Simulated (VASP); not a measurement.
# SiO2 in VASP: a series of runs

The runs below take SiO2 through single point, with LDA.

Program: VASP 6.6.1. These are calculated values, not measurements. Logs are shortened: lines on timing, memory, paths and dates and some standing lists are left out, and cuts for length are marked.

## 1. The cell of the first run

The cell holds a slab with vacuum, 12 atoms: a = 4.888 Å, b = 4.728 Å, c = 18.773 Å, α = 90.00°, β = 90.00°, γ = 90.66°.

## 2. Single point, LDA

Contents of INCAR:

```
SYSTEM = SiO2
ALGO = Normal
EDIFF = 1E-6
ENCUT = 520
GGA = CA
GGA_COMPAT = .False.
ISIF = 2
ISMEAR = -1
LASPH = .True.
LCHARG = .False.
LREAL = .False.
LWAVE = .False.
NBANDS = 44
NELM = 120
NELMDL = -8
PREC = Accurate
SIGMA = 0.02
```

Contents of KPOINTS:

```
k-points
0
Gamma
  5 5 1
  0 0 0
```

Contents of POSCAR:

```
SiO2
1.0
    4.8881020000      0.0000000000      0.0000000000
   -0.0548470000      4.7280380000      0.0000000000
    0.0000000000      0.0000000000     18.7727390000
Si O
4 8
Direct
    0.3469790000      0.3643020000      0.1326670000
    0.1677430000      0.8796220000      0.2033270000
    0.6843400000      0.7008290000      0.2879220000
    0.8718750000      0.1385310000      0.0438960000
    0.2419330000      0.2133870000      0.1978800000
    0.3321200000      0.7384090000      0.2903470000
    0.7707210000      0.8384760000      0.0426330000
    0.6416080000      0.2835910000      0.1122230000
    0.7575890000      0.4039750000      0.3072210000
    0.8521600000      0.7806950000      0.2242030000
    0.2752220000      0.6804470000      0.1305000000
    0.1793690000      0.2370060000      0.0406360000
```

Potentials or basis: VASP PAW LDA potentials, release 64 (Si, O).

On the command line:

```sh
$ cat potpaw_LDA.64/Si/POTCAR potpaw_LDA.64/O/POTCAR > POTCAR
$ mpirun -np 1 vasp_std > vasp.out
```

OUTCAR:

```text
SYSTEM = SiO2
   EDIFF = 1E-6
   ENCUT = 520
   GGA = CA
   ISIF = 2
   ISMEAR = -1
   LASPH = .True.
   LREAL = .False.
   NELM = 120
   NELMDL = -8
   PREC = Accurate

 ion  position               nearest neighbor table
   1  0.347  0.364  0.133-   5 1.50  11 1.54   8 1.54  12 2.00   2 2.78   2 2.92   4 3.04
   2  0.168  0.880  0.203-   5 1.62  10 1.65  11 1.74   6 1.94   1 2.78   1 2.92   3 2.96   3 3.11

   3  0.684  0.701  0.288-  10 1.50   9 1.50   6 1.73   2 2.96   2 3.11
   4  0.872  0.139  0.044-   7 1.50  12 1.57   8 1.84   1 3.04
   5  0.242  0.213  0.198-   1 1.50   2 1.62
   6  0.332  0.738  0.290-   3 1.73   2 1.94
   7  0.771  0.838  0.043-   4 1.50
   8  0.642  0.284  0.112-   1 1.54   4 1.84
   9  0.758  0.404  0.307-   3 1.50
  10  0.852  0.781  0.224-   3 1.50   2 1.65
  11  0.275  0.680  0.130-   1 1.54   2 1.74
  12  0.179  0.237  0.041-   4 1.57   1 2.00

  Warning from LATTYP: Monoclinic adjustment (A1->A3, A2->A1, A3->A2)!
  LATTYP: Found a simple monoclinic cell.
 ALAT       =     4.7283561121
 B/A-ratio  =     3.9702464355
 C/A-ratio  =     1.0337846567
 COS(beta)  =    -0.0115995916

  Lattice vectors:

 A1 = (  -0.0548470000,   4.7280380000,   0.0000000000)
 A2 = (   0.0000000000,   0.0000000000,  18.7727390000)
 A3 = (   4.8881020000,   0.0000000000,   0.0000000000)

Analysis of symmetry for initial positions (statically):
=====================================================================
 Subroutine PRICEL returns:
 Original cell was already a primitive cell.

 Routine SETGRP: Setting up the symmetry group for a
 simple monoclinic supercell.

 Subroutine GETGRP returns: Found  1 space group operations
 (whereof  1 operations were pure point group operations)
 out of a pool of  4 trial point group operations.

The static configuration has the point symmetry C_1 .

Analysis of symmetry for dynamics (positions and initial velocities):
=====================================================================
 Subroutine PRICEL returns:
 Original cell was already a primitive cell.

 Routine SETGRP: Setting up the symmetry group for a
 simple monoclinic supercell.

 Subroutine GETGRP returns: Found  1 space group operations
 (whereof  1 operations were pure point group operations)
 out of a pool of  4 trial point group operations.

The dynamic configuration has the point symmetry C_1 .

 Subroutine INISYM returns: Found  1 space group operations
 (whereof  1 operations are pure point group operations),
 and found     1 'primitive' translations

----------------------------------------------------------------------------------------

                                     Primitive cell

  volume of cell :     433.8592

  direct lattice vectors                    reciprocal lattice vectors
     4.888102000  0.000000000  0.000000000     0.204578382  0.002373185  0.000000000
    -0.054847000  4.728038000  0.000000000     0.000000000  0.211504222  0.000000000
     0.000000000  0.000000000 18.772739000     0.000000000  0.000000000  0.053268732

  length of vectors
     4.888102000  4.728356112 18.772739000     0.204592147  0.211504222  0.053268732

  position of ions in fractional coordinates (direct lattice)
     0.346979000  0.364302000  0.132667000
     0.167743000  0.879622000  0.203327000
     0.684340000  0.700829000  0.287922000
     0.871875000  0.138531000  0.043896000
     0.241933000  0.213387000  0.197880000
     0.332120000  0.738409000  0.290347000
     0.770721000  0.838476000  0.042633000
     0.641608000  0.283591000  0.112223000
     0.757589000  0.403975000  0.307221000
     0.852160000  0.780695000  0.224203000
     0.275222000  0.680447000  0.130500000
     0.179369000  0.237006000  0.040636000

  ion indices of the primitive-cell ions
   primitive index   ion index
                 1           1
                 2           2
                 3           3
                 4           4
                 5           5
                 6           6
                 7           7
                 8           8
                 9           9
                10          10
                11          11
                12          12

----------------------------------------------------------------------------------------

 KPOINTS: k-points

Automatic generation of k-mesh.
 Grid dimensions read from file:
 generate k-points for:    5    5    1

 Generating k-lattice:

  Cartesian coordinates                     Fractional coordinates (reciprocal lattice)
     0.040915676  0.000474637  0.000000000     0.200000000  0.000000000  0.000000000
     0.000000000  0.042300844  0.000000000     0.000000000  0.200000000  0.000000000
     0.000000000  0.000000000  0.053268732     0.000000000  0.000000000  1.000000000

  Length of vectors
     0.040918429  0.042300844  0.053268732

  Shift w.r.t. Gamma in fractional coordinates (k-lattice)
     0.000000000  0.000000000  0.000000000

 Subroutine IBZKPT returns following result:
 ===========================================

 Found     13 irreducible k-points:

 Following reciprocal coordinates:
            Coordinates               Weight
  0.000000  0.000000  0.000000      1.000000
  0.200000  0.000000  0.000000      2.000000
  0.400000 -0.000000  0.000000      2.000000
  0.000000  0.200000  0.000000      2.000000
  0.200000  0.200000  0.000000      2.000000
  0.400000  0.200000  0.000000      2.000000
 -0.400000  0.200000  0.000000      2.000000
 -0.200000  0.200000  0.000000      2.000000
  0.000000  0.400000  0.000000      2.000000
  0.200000  0.400000  0.000000      2.000000
  0.400000  0.400000  0.000000      2.000000
 -0.400000  0.400000  0.000000      2.000000
 -0.200000  0.400000  0.000000      2.000000
   k-points           NKPTS =     13   k-points in BZ     NKDIM =     13   number of bands    NBANDS=     44
   number of dos      NEDOS =    301   number of ions     NIONS =     12
   total plane-waves  NPLWV = 181440
   dimension x,y,z NGX =    36 NGY =   36 NGZ =  140
   dimension x,y,z NGXF=    72 NGYF=   72 NGZF=  280
   ions per type =               4   8
   NGX,Y,Z   is equivalent  to a cutoff of  12.24, 12.66, 12.40 a.u.
   NGXF,Y,Z  is equivalent  to a cutoff of  24.49, 25.31, 24.80 a.u.
 SYSTEM =  SiO2
   PREC   = accura    normal or accurate (medium, high low for compatibility)
   ISTART =      0    job   : 0-new  1-cont  2-samecut
   ICHARG =      2    charge: 1-file 2-atom 10-const
   ISPIN  =      1    spin polarized calculation?
   LNONCOLLINEAR =      F non collinear calculations
   LSORBIT =      F    spin-orbit coupling
   LASPH  =      T    aspherical Exc in radial PAW
   ENCUT  =  520.0 eV  38.22 Ry    6.18 a.u.   9.09  8.79 34.90*2*pi/ulx,y,z
   NELM   =    120;   NELMIN=  2; NELMDL= -8     # of ELM steps
   EDIFF  = 0.1E-05   stopping-criterion for ELM
   LREAL  =      F    real-space projection
   EDIFFG = 0.1E-04   stopping-criterion for IOM
   NSW    =      0    number of steps for IOM
   IBRION =     -1    ionic relax: 0-MD 1-quasi-New 2-CG
   NFREE  =      0    steps in history (QN), initial steepest desc. (CG)
   ISIF   =      2    stress and relaxation
   ISYM   =      2    0-nonsym 1-usesym 2-fastsym
   POTIM  = 0.5000    time-step for ionic-motion
   TEBEG  =    0.0;   TEEND  =   0.0 temperature during run
   PSTRESS=    0.0 pullay stress
   NELECT =      64.0000    total number of electrons
   NUPDOWN=      -1.0000    fix difference up-down
   EMIN   =  10.00;   EMAX   =-10.00  energy-range for DOS
   EFERMI =   0.00;   METHOD = LEGACY
   ISMEAR =    -1;   SIGMA  =   0.02  broadening in eV -4-tet -1-fermi 0-gaus
   EFERMI_NEDOS =   21; number of points for ismear=-14 and -15
   IALGO  =     38    algorithm
   IMIX   =      4    mixing-type and parameters
     AMIX     =   0.40;   BMIX     =  1.00
     AMIX_MAG =   1.60;   BMIX_MAG =  1.00
  volume/ion in A,a.u.               =      36.15       243.99
  Fermi-wavevector in a.u.,A,eV,Ry     =   0.865005  1.634622 10.180333  0.748233
  Thomas-Fermi vector in A             =   1.983185
   LORBIT       =      0    0 simple, 1 ext, 2 COOP (PROOUT), +10 PAW based schemes
   GGA     = CA    functional components
   LHFCALC =     F    Hartree Fock is set to
   AEXX    =    0.0000 exact exchange contribution
   IVDW    =     0    specifies the selected vdW correction
   LEPSILON=     F    determine dielectric tensor
   LRPA    =     F    only Hartree local field effects (RPA)
 non-spin polarized calculation
  energy-cutoff  :      520.00
  volume of cell :      433.86
 maximum number of plane-waves:     11722
   NGX = 19   NGY = 17   NGZ = 69

 number of electron      64.0000011 magnetization

 Free energy of the ion-electron system (eV)
  ---------------------------------------------------
  ext. energy  EPLUGINS =         0.00000000
  ---------------------------------------------------
  free energy    TOTEN  =       -91.08017251 eV

  energy without entropy =      -91.08017251  energy(sigma->0) =      -91.08017251

 E-fermi :  -3.3516     XC(G=0):  -4.1309

 val. band max:       -3.8180291003   @ k =  -0.4000   0.4000   0.0000
 cond. band min:      -2.2068893986   @ k =   0.0000   0.0000   0.0000
 fundamental gap:      1.6111397017
 Fermi energy:        -3.3515713501

 k-point     1 :       0.0000    0.0000    0.0000
  band No.  band energies     occupation
      1     -25.5089      2.00000
      2     -24.3349      2.00000
      3     -23.5729      2.00000
      4     -22.6436      2.00000
      5     -21.8525      2.00000
      6     -21.4740      2.00000
[... 36 lines left out ...]
     43       4.3279      0.00000
     44       4.7973      0.00000

 k-point     2 :       0.2000    0.0000    0.0000
  band No.  band energies     occupation
      1     -25.4907      2.00000
      2     -24.3261      2.00000
      3     -23.5676      2.00000
      4     -22.5958      2.00000
      5     -21.9455      2.00000
      6     -21.5204      2.00000
[... 36 lines left out ...]
     43       4.2928      0.00000
     44       4.5198      0.00000

 k-point     3 :       0.4000   -0.0000    0.0000
  band No.  band energies     occupation
      1     -25.4606      2.00000
      2     -24.3117      2.00000
      3     -23.5608      2.00000
      4     -22.4600      2.00000
      5     -22.1517      2.00000
      6     -21.5941      2.00000
[... 36 lines left out ...]
     43       4.2484      0.00000
     44       4.5822      0.00000

 k-point     4 :       0.0000    0.2000    0.0000
  band No.  band energies     occupation
      1     -25.4362      2.00000
      2     -24.3770      2.00000
      3     -23.6236      2.00000
      4     -22.6494      2.00000
      5     -21.8498      2.00000
      6     -21.4736      2.00000
[... 365 lines left out ...]
     43       4.4471      0.00000
     44       4.7111      0.00000

 k-point    12 :      -0.4000    0.4000    0.0000
  band No.  band energies     occupation
      1     -25.2652      2.00000
      2     -24.3894      2.00000
      3     -23.7435      2.00000
      4     -22.4423      2.00000
      5     -22.1466      2.00000
      6     -21.5954      2.00000
[... 36 lines left out ...]
     43       4.4617      0.00000
     44       4.7044      0.00000

 k-point    13 :      -0.2000    0.4000    0.0000
  band No.  band energies     occupation
      1     -25.2817      2.00000
      2     -24.4451      2.00000
      3     -23.7160      2.00000
      4     -22.6004      2.00000
      5     -21.9341      2.00000
      6     -21.5208      2.00000
[... 36 lines left out ...]
     43       4.4614      0.00000
     44       4.5050      0.00000

------------------------ aborting loop because EDIFF is reached ----------------------------------------

  FORCE on cell =-STRESS in cart. coord.  units (eV):
  Direction    XX          YY          ZZ          XY          YZ          ZX
  --------------------------------------------------------------------------------------
  -------------------------------------------------------------------------------------
  Total       -5.1632788      7.4045367     -6.0271233      3.4618151     -9.9397245     -4.5998063
  in kB      -19.0672164     27.3438468    -22.2572651     12.7839656    -36.7059163    -16.9863969
  external PRESSURE =      -4.6602116 kB  Pullay stress =       0.0000000 kB

 VOLUME and BASIS-vectors are now :
 -----------------------------------------------------------------------------
  energy-cutoff  :      520.00
  volume of cell :      433.86
      direct lattice vectors                 reciprocal lattice vectors
     4.888102000  0.000000000  0.000000000     0.204578382  0.002373185  0.000000000
    -0.054847000  4.728038000  0.000000000     0.000000000  0.211504222  0.000000000
     0.000000000  0.000000000 18.772739000     0.000000000  0.000000000  0.053268732

 POSITION                                       TOTAL-FORCE (eV/Angst)
 -----------------------------------------------------------------------------------
      1.67609      1.72243      2.49052         1.044496      0.048453     -7.594821
      0.77170      4.15889      3.81700         1.046991     -3.576890      2.712556
      3.30669      3.31355      5.40508        -6.083711     -2.006762      2.993115
      4.25422      0.65498      0.82405        -1.959674      1.227674      3.247486
      1.17089      1.00890      3.71475        -2.336293     -3.442187      3.175988
      1.58294      3.49123      5.45061         1.337076      2.309017     -3.942150
      3.72137      3.96435      0.80034        -0.543445     -2.053300     -1.195885
      3.12069      1.34083      2.10673         3.817963     -0.539860     -1.970441
      3.68102      1.91001      5.76738         0.698808     -2.338842      1.823878
      4.12263      3.69116      4.20890         3.971421      4.042971     -5.118940
      1.30799      3.21718      2.44984        -1.726057      4.772482      3.102628
      0.86377      1.12057      0.76285         0.732426      1.557244      2.766586
 -----------------------------------------------------------------------------------
    total drift:                                0.001673      0.000488      0.000452

  FREE ENERGIE OF THE ION-ELECTRON SYSTEM (eV)
  ---------------------------------------------------
  free  energy   TOTEN  =       -91.0801725070 eV

  energy  without entropy=      -91.0801725070  energy(sigma->0) =      -91.08017251
```

Wall time 9.6 min (1 thread of Oxide Virtual Turin-like, shared host); peak memory 0.39 GiB.

Results:

```
Free energy            : -91.0802 eV
Largest force          : 7.666 eV/Å
Band gap on the k mesh : 1.61 eV (least direct gap 1.72 eV)
```

Forces on the atoms (eV/Å):
```
Si   1.044  0.048 -7.595
Si   1.047 -3.577  2.713
Si  -6.084 -2.007  2.993
Si  -1.960  1.228  3.247
O   -2.336 -3.442  3.176
O    1.337  2.309 -3.942
O   -0.543 -2.053 -1.196
O    3.818 -0.540 -1.970
O    0.699 -2.339  1.824
O    3.971  4.043 -5.119
O   -1.726  4.772  3.103
O    0.732  1.557  2.767
```

Caveat: there is no dipole correction, which matters where the two faces differ.

(Part 1 of 2 ends here.)
